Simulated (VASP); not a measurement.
# Ta3Mo (P1) in VASP: relaxation of cell and atoms with PBE

Aim: the relaxation of cell and atoms of Ta3Mo with PBE.

Everything below comes from runs of VASP 6.6.1. Logs are shortened: lines on timing, memory, paths and dates and some standing lists are left out, and cuts for length are marked.

### 1 The cell of the first run

The typed cell holds 16 atoms: a = 6.602 Å, b = 6.600 Å, c = 6.562 Å, α = 92.30°, β = 92.31°, γ = 92.18°.

### 2 Relaxation of cell and atoms, PBE

Contents of INCAR:

```
ALGO     = Fast           # electronic algorithm
EDIFF    = 1E-6           # SCF threshold, eV
EDIFFG   = -0.04          # ionic threshold
ENCUT    = 600            # plane-wave cutoff, eV
GGA      = PE             # functional
IBRION   = 2              # ionic algorithm
ISIF     = 3              # what is computed and relaxed
ISMEAR   = 0              # smearing method
ISYM     = 0            
LASPH    = T              # aspherical terms in the spheres
LCHARG   = F              # write CHGCAR
LREAL    = Auto         
LWAVE    = F              # write WAVECAR
NELM     = 60             # most SCF steps
NSW      = 45             # ionic steps
PREC     = Accurate       # precision mode
SIGMA    = 0.1            # smearing width, eV
```

Contents of KPOINTS:

```
k-points
0
Gamma
  3 3 3
```

Contents of POSCAR:

```
Ta3Mo
1.0
    6.5992463051     -0.1269668704     -0.1338729860
   -0.1269668704      6.5976715650     -0.1333013360
   -0.1338729860     -0.1333013360      6.5595532805
Mo Ta
4 12
Direct
    0.5078372079      0.0088756222      0.0097668004
    0.7418472008      0.2423192943      0.2417393239
    0.2457117062      0.2451831126      0.7476442562
    0.5059521458      0.5049713049      0.5037269484
    0.9939088129      0.9975360384      0.9952739364
    0.0043804599      0.5007106855      0.0040881514
    0.0100087394      0.0146577252      0.5084080896
    0.2646002756      0.2600448101      0.2595891719
    0.4914291326      0.4864928597      0.9921393235
    0.4953061142      0.0005332267      0.4982759657
    0.9907142909      0.4883477660      0.4919221932
    0.2492258494      0.7458427804      0.2469448272
    0.7527264032      0.7569179944      0.2562820563
    0.7502408473      0.2547339609      0.7533640241
    0.2626484841      0.7599016107      0.7598896678
    0.7355034122      0.7411580051      0.7428001851
```

Potentials or basis: VASP PAW PBE potentials, release 64 (Mo_sv, Ta_pv).

Command:

```bash
> cat potpaw_PBE.64/Mo_sv/POTCAR potpaw_PBE.64/Ta_pv/POTCAR > POTCAR
> mpirun -np 1 vasp_std > vasp.out
```

OUTCAR:

```text
EDIFF = 1E-6
   EDIFFG = -0.04
   ENCUT = 600
   GGA = PE
   IBRION = 2
   ISIF = 3
   ISMEAR = 0
   ISYM = 0
   LASPH = T
   LREAL = Auto
   NELM = 60
   NSW = 45
   PREC = Accurate

 ion  position               nearest neighbor table
   1  0.508  0.009  0.010-   2 2.55  15 2.72  13 2.86   8 2.87  14 2.87  12 2.93   3 2.93  16 2.94
                             9 3.16  10 3.21   5 3.22  10 3.35   5 3.39   9 3.44
   2  0.742  0.242  0.242-   1 2.55  11 2.72   5 2.86   9 2.87  10 2.88   6 2.92   4 2.93   7 2.94
                             8 3.16  14 3.21  13 3.21  14 3.35  13 3.39   8 3.45
   3  0.246  0.245  0.748-   7 2.58   9 2.67  10 2.86   5 2.88   6 2.90  11 2.90   1 2.93   4 2.94
                            15 3.21   8 3.22  14 3.28  14 3.33   8 3.35  15 3.39
   4  0.506  0.505  0.504-  16 2.57   8 2.67  14 2.87  13 2.88  12 2.90  15 2.90   2 2.93   3 2.94
                            11 3.21   9 3.22  10 3.28  10 3.33   9 3.35  11 3.40
   5  0.994  0.998  0.995-  16 2.80   2 2.86  14 2.86  15 2.87  13 2.87   3 2.88   8 2.91  12 2.92
                             7 3.21   1 3.22   6 3.29   6 3.32   7 3.36   1 3.39
   6  0.004  0.501  0.004-  12 2.68  14 2.74   3 2.90   8 2.91   2 2.92  13 2.93  15 2.94  16 2.97
                            11 3.21   9 3.22   5 3.29   5 3.32  11 3.36   9 3.38
   7  0.010  0.015  0.508-   3 2.58  13 2.80  14 2.87   8 2.89  15 2.92   2 2.94  12 2.96  16 3.02
                            11 3.14   5 3.21  10 3.21   5 3.36  10 3.39  11 3.47
   8  0.265  0.260  0.260-   4 2.67   9 2.79  10 2.82  11 2.85   1 2.87   7 2.89   6 2.91   5 2.91
                             2 3.16   3 3.22  12 3.22   3 3.35  12 3.39   2 3.45
   9  0.491  0.486  0.992-   3 2.67   8 2.79  14 2.82  15 2.85   2 2.87  16 2.89  13 2.91  12 2.91
                             1 3.16   4 3.22   6 3.22   4 3.35   6 3.38   1 3.44
  10  0.495  0.001  0.498-  12 2.75  14 2.79   8 2.82  15 2.84   3 2.86  13 2.87  16 2.87   2 2.88
                             7 3.21   1 3.21   4 3.28   4 3.33   1 3.35   7 3.39
  11  0.991  0.488  0.492-   2 2.72  14 2.84   8 2.85  13 2.87   3 2.90  16 2.92  12 2.93  15 2.96
                             7 3.14   4 3.21   6 3.21   6 3.36   4 3.40   7 3.47
  12  0.249  0.746  0.247-   6 2.68  10 2.75   4 2.90   9 2.91   5 2.92   1 2.93  11 2.93   7 2.96
                            15 3.21   8 3.22  13 3.28  13 3.32  15 3.36   8 3.39
  13  0.753  0.757  0.256-   7 2.80   1 2.86  10 2.87   5 2.87  11 2.87   4 2.88   9 2.91   6 2.93
                            16 3.20   2 3.21  12 3.28  12 3.32  16 3.36   2 3.39
  14  0.750  0.255  0.753-   6 2.74  10 2.79   9 2.82  11 2.84   5 2.86   4 2.87   7 2.87   1 2.87
                             2 3.21  16 3.22   3 3.28   3 3.33   2 3.35  16 3.39
  15  0.263  0.760  0.760-   1 2.72  10 2.84   9 2.85   5 2.87   4 2.90   7 2.92   6 2.94  11 2.96
                            16 3.14  12 3.21   3 3.21  12 3.36   3 3.39  16 3.47
  16  0.736  0.741  0.743-   4 2.57   5 2.80  10 2.87   9 2.89  11 2.92   1 2.94   6 2.97   7 3.02
                            15 3.14  13 3.20  14 3.22  13 3.36  14 3.39  15 3.47

IMPORTANT INFORMATION: All symmetrisations will be switched off!
NOSYMM: (Re-)initialisation of all symmetry stuff for point group C_1.

----------------------------------------------------------------------------------------

                                     Primitive cell

  volume of cell :     285.2549

  direct lattice vectors                    reciprocal lattice vectors
     6.599246305 -0.126966870 -0.133872986     0.151653849  0.002982214  0.003155685
    -0.126966870  6.597671565 -0.133301336     0.002982214  0.151689525  0.003143454
    -0.133872986 -0.133301336  6.559553281     0.003155685  0.003143454  0.152577690

  length of vectors
     6.601825078  6.600239383  6.562273269     0.151715991  0.151751399  0.152642691

  position of ions in fractional coordinates (direct lattice)
     0.507837208  0.008875622  0.009766800
     0.741847201  0.242319294  0.241739324
     0.245711706  0.245183113  0.747644256
     0.505952146  0.504971305  0.503726948
     0.993908813  0.997536038  0.995273936
     0.004380460  0.500710686  0.004088151
[... 8 lines left out ...]
     0.262648484  0.759901611  0.759889668
     0.735503412  0.741158005  0.742800185

  ion indices of the primitive-cell ions
   primitive index   ion index
                 1           1
                 2           2
                 3           3
                 4           4
                 5           5
                 6           6
[... 8 lines left out ...]
                15          15
                16          16

----------------------------------------------------------------------------------------

 KPOINTS: k-points

Automatic generation of k-mesh.
 Grid dimensions read from file:
 generate k-points for:    3    3    3

 Generating k-lattice:

  Cartesian coordinates                     Fractional coordinates (reciprocal lattice)
     0.050551283  0.000994071  0.001051895     0.333333333 -0.000000000 -0.000000000
     0.000994071  0.050563175  0.001047818     0.000000000  0.333333333  0.000000000
     0.001051895  0.001047818  0.050859230     0.000000000  0.000000000  0.333333333

  Length of vectors
[... 31 lines left out ...]
   ions per type =               4  12
   NGX,Y,Z   is equivalent  to a cutoff of  13.60, 13.60, 13.68 a.u.
   NGXF,Y,Z  is equivalent  to a cutoff of  27.20, 27.20, 27.36 a.u.
 SYSTEM =  unknown system
   PREC   = accura    normal or accurate (medium, high low for compatibility)
   ISTART =      0    job   : 0-new  1-cont  2-samecut
   ICHARG =      2    charge: 1-file 2-atom 10-const
   ISPIN  =      1    spin polarized calculation?
   LNONCOLLINEAR =      F non collinear calculations
   LSORBIT =      F    spin-orbit coupling
   LASPH  =      T    aspherical Exc in radial PAW
   ENCUT  =  600.0 eV  44.10 Ry    6.64 a.u.  13.19 13.18 13.11*2*pi/ulx,y,z
   NELM   =     60;   NELMIN=  2; NELMDL= -5     # of ELM steps
   EDIFF  = 0.1E-05   stopping-criterion for ELM
   LREAL  =      T    real-space projection
   EDIFFG = -.4E-01   stopping-criterion for IOM
   NSW    =     45    number of steps for IOM
   IBRION =      2    ionic relax: 0-MD 1-quasi-New 2-CG
   NFREE  =      1    steps in history (QN), initial steepest desc. (CG)
   ISIF   =      3    stress and relaxation
   ISYM   =      0    0-nonsym 1-usesym 2-fastsym
   POTIM  = 0.5000    time-step for ionic-motion
   TEBEG  =    0.0;   TEEND  =   0.0 temperature during run
   PSTRESS=    0.0 pullay stress
   NELECT =     188.0000    total number of electrons
   NUPDOWN=      -1.0000    fix difference up-down
   EMIN   =  10.00;   EMAX   =-10.00  energy-range for DOS
   EFERMI =   0.00;   METHOD = LEGACY
   ISMEAR =     0;   SIGMA  =   0.10  broadening in eV -4-tet -1-fermi 0-gaus
   EFERMI_NEDOS =   21; number of points for ismear=-14 and -15
   IALGO  =     68    algorithm
   IMIX   =      4    mixing-type and parameters
     AMIX     =   0.40;   BMIX     =  1.00
     AMIX_MAG =   1.60;   BMIX_MAG =  1.00
  volume/ion in A,a.u.               =      17.83       120.31
  Fermi-wavevector in a.u.,A,eV,Ry     =   1.424677  2.692249 27.615804  2.029704
  Thomas-Fermi vector in A             =   2.545142
   LORBIT       =      0    0 simple, 1 ext, 2 COOP (PROOUT), +10 PAW based schemes
   GGA     = PE    functional components
   LHFCALC =     F    Hartree Fock is set to
   AEXX    =    0.0000 exact exchange contribution
   IVDW    =     0    specifies the selected vdW correction
   LEPSILON=     F    determine dielectric tensor
   LRPA    =     F    only Hartree local field effects (RPA)
 conjugate gradient relaxation of ions
 non-spin polarized calculation
 RMM-DIIS sequential band-by-band and
 Gauss-broadening in eV      SIGMA  =   0.10
  energy-cutoff  :      600.00
  volume of cell :      285.25
 maximum number of plane-waves:      9532
 NGX is ok and might be reduce to    54

--------------------------------------- Ionic step        1  -------------------------------------------

 number of electron     188.0000004 magnetization

 Free energy of the ion-electron system (eV)
  ---------------------------------------------------
  ext. energy  EPLUGINS =         0.00000000
  ---------------------------------------------------
  free energy    TOTEN  =      -185.65775206 eV

  energy without entropy =     -185.54240427  energy(sigma->0) =     -185.60007816

------------------------ aborting loop because EDIFF is reached ----------------------------------------

  FORCE on cell =-STRESS in cart. coord.  units (eV):
  Direction    XX          YY          ZZ          XY          YZ          ZX
  --------------------------------------------------------------------------------------
  -------------------------------------------------------------------------------------
  Total       -2.3294282     -2.2879697     -2.0530150      4.7466891      4.9955483      5.0259555
  in kB      -13.0835845    -12.8507265    -11.5310683     26.6604946     28.0582499     28.2290364
  external PRESSURE =     -12.4884597 kB  Pullay stress =       0.0000000 kB
[... 131 lines left out ...]
  FREE ENERGIE OF THE ION-ELECTRON SYSTEM (eV)
  ---------------------------------------------------
  free  energy   TOTEN  =      -186.3912712394 eV

  energy  without entropy=     -186.2976373892  energy(sigma->0) =     -186.34445431

[... ionic steps 4 to 7 ...]

--------------------------------------- Ionic step        8  -------------------------------------------

 number of electron     188.0000005 magnetization

------------------------ aborting loop because EDIFF is reached ----------------------------------------
[... 95 lines left out ...]
--------------------------------------- Ionic step       10  -------------------------------------------

 number of electron     188.0000005 magnetization

 Free energy of the ion-electron system (eV)
  ---------------------------------------------------
  ext. energy  EPLUGINS =         0.00000000
  ---------------------------------------------------
  free energy    TOTEN  =      -186.49021678 eV

  energy without entropy =     -186.39255013  energy(sigma->0) =     -186.44138346

 E-fermi :   6.8108     XC(G=0): -12.7526

 val. band max:        6.7837287082   @ k =  -0.0000   0.3333   0.3333
 cond. band min:       6.8423820912   @ k =  -0.3333   0.0000   0.3333
 fundamental gap:      0.0586533830
 Fermi energy:         6.8107798259

 k-point     1 :       0.0000    0.0000    0.0000
  band No.  band energies     occupation
      1     -53.4442      2.00000
      2     -53.4073      2.00000
      3     -53.4069      2.00000
      4     -53.3693      2.00000
      5     -27.8975      2.00000
      6     -27.8252      2.00000
[... 1515 lines left out ...]
    105       9.3471      0.00000
    106       9.4228      0.00000
 [bands above 106 left out]

------------------------ aborting loop because EDIFF is reached ----------------------------------------

  FORCE on cell =-STRESS in cart. coord.  units (eV):
  Direction    XX          YY          ZZ          XY          YZ          ZX
  --------------------------------------------------------------------------------------
  -------------------------------------------------------------------------------------
  Total        0.5630395      0.5631666      0.5927255      0.0455852      0.0320391      0.0340942
  in kB        3.2149707      3.2156965      3.3844791      0.2602928      0.1829444      0.1946787
  external PRESSURE =       3.2717155 kB  Pullay stress =       0.0000000 kB
[... 31 lines left out ...]
  FREE ENERGIE OF THE ION-ELECTRON SYSTEM (eV)
  ---------------------------------------------------
  free  energy   TOTEN  =      -186.4902167821 eV

  energy  without entropy=     -186.3925501307  energy(sigma->0) =     -186.44138346

 reached required accuracy - stopping structural energy minimisation
```

It took 2.3 h on 1 thread of AMD EPYC 9755, shared host; peak memory 0.62 GiB.

What came out:

```
Free energy                           : -186.4902 eV
Relaxed volume                        : 17.54 Å³/atom
Relaxed cell                          : a = 6.552 Å, b = 6.552 Å, c = 6.536 Å, α = 90.03°, β = 90.03°, γ = 90.04°
Space group after relaxing (to 0.1 Å) : P4_122 (No. 91)
Energy gained by relaxing             : 52.0 meV/atom
Ionic steps                           : 10
Pressure after relaxing               : 0.3 GPa
Largest force after relaxing          : 0.007 eV/Å
Band gap on the k mesh                : zero (bands 94 and 95 overlap by 1.48 eV)
```

Forces in eV/Å, atoms in the order of the input:
```
Mo   0.001  0.000 -0.002
Mo   0.000 -0.001  0.003
Mo  -0.003 -0.003  0.000
Mo   0.003  0.002  0.000
Ta  -0.003 -0.001 -0.005
Ta   0.000  0.007  0.000
Ta   0.006  0.003  0.002
Ta  -0.001  0.003 -0.006
Ta  -0.003  0.001  0.007
Ta   0.001 -0.005 -0.001
Ta   0.004  0.003  0.004
Ta  -0.007 -0.001  0.000
Ta   0.002  0.004  0.004
Ta   0.006 -0.001  0.002
Ta  -0.003 -0.004 -0.004
Ta  -0.004 -0.006 -0.002
```

The path:
```csv
step,energy change (eV),largest force (eV/Å),pressure (GPa),volume (Å³)
1,0.0000,1.0075,-1.25,285.25
2,-0.6827,0.5749,1.67,279.37
3,-0.7335,0.4195,3.03,277.35
4,-0.6348,0.1813,-6.23,289.99
5,-0.8006,0.2382,-0.79,282.15
6,-0.8259,0.1143,-0.15,281.23
7,-0.8273,0.1411,0.05,280.96
8,-0.8314,0.0668,-0.05,281.09
9,-0.8323,0.0593,-0.12,281.18
10,-0.8325,0.0074,0.33,280.59
```

Final structure:
```cif
data_structure
_symmetry_space_group_name_H-M 'P 1'
_symmetry_Int_Tables_number 1
_cell_length_a 6.5519
_cell_length_b 6.5519
_cell_length_c 6.5363
_cell_angle_alpha 90.026
_cell_angle_beta 90.028
_cell_angle_gamma 90.037
_cell_volume 280.59
loop_
_atom_site_label
_atom_site_type_symbol
_atom_site_fract_x
_atom_site_fract_y
_atom_site_fract_z
_atom_site_occupancy
Mo1 Mo 0.50017 0.00161 0.00083 1
Mo2 Mo 0.74903 0.25047 0.25065 1
Mo3 Mo 0.25119 0.25059 0.75077 1
Mo4 Mo 0.50005 0.49947 0.50072 1
Ta1 Ta 0.00022 0.00475 0.00083 1
Ta2 Ta 0.00015 0.49462 0.00070 1
Ta3 Ta 0.00006 0.00625 0.50074 1
Ta4 Ta 0.25666 0.25052 0.25088 1
Ta5 Ta 0.50012 0.49399 0.00060 1
Ta6 Ta 0.50014 0.00708 0.50078 1
Ta7 Ta 0.00003 0.49624 0.50067 1
Ta8 Ta 0.25604 0.75050 0.25078 1
Ta9 Ta 0.74588 0.75041 0.25065 1
Ta10 Ta 0.74354 0.25051 0.75070 1
Ta11 Ta 0.25437 0.75061 0.75081 1
Ta12 Ta 0.74439 0.75057 0.75073 1
```

Levels at points of the mesh, in eV from the Fermi level:
```tsv
k point	band 92	band 93	band 94	band 95	band 96	band 97	band 98	band 99
(0.00, 0.00, 0.00)	0.91	0.92	0.97	1.01	1.09	1.09	1.10	1.30
```

Caveat: spin-orbit coupling is left out, which moves the levels of the heavy elements.

The gap in the log of VASP goes by the Fermi energy; the results here count the filled bands.